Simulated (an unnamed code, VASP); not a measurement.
**Two plane-wave programs on Ge**

```
CELL_PARAMETERS angstrom
3.99697 0.00000 0.00000
-1.99848 3.46148 0.00000
0.00000 0.00000 6.69531
ATOMIC_POSITIONS crystal
Ge 0.66667 0.33333 0.06374
Ge 0.33333 0.66667 0.56374
Ge 0.66667 0.33333 0.43626
Ge 0.33333 0.66667 0.93626
```

Change from the starting cell: strain along c alone, the other axes held, atoms relaxed: +1.5 %.

Alike in both runs: functional PBEsol; k mesh 18 × 18 × 8; occupations gaussian, width 0.1 eV; no spin polarisation.

The unnamed code relaxed the structure, and its values are those at the end. VASP's run is a single point on that final structure, the one shown.

```csv
,VASP,unnamed code
version,VASP 6.6.1,unnamed code
potentials or method,"VASP PAW PBE potentials, release 64 (Ge_d)","scalar-relativistic, plane waves, PAW"
plane-wave cutoff (eV),520,420
valence electrons in the cell,56,56
```

|  | VASP | unnamed code | unnamed code less VASP |
| --- | --- | --- | --- |
| gap on the k mesh at the Fermi level (eV) | none | none | - |
| pressure (GPa) | -1.1 | -1.0 | +0.13 |

VASP's potentials were made for PBE, not for PBEsol. A gap of «none» marks a metal or a gap that the smearing closes. The unnamed code's warnings: stress scf threshold loose.

Run times:

- unnamed code: 35 s of wall time on 1 thread of an Intel Xeon 6975P-C (Granite Rapids), started by `dft run input.yaml --threads 1 --pin off --max-ram 2560MiB --backend cpu --events-out ev --progress --plain --runs-dir out`.

Each run was timed once on a shared host, so it is rough. The unnamed code's time covers its whole relaxation, of 3 steps. The unnamed code was a development build. These times show the scale of the cost.
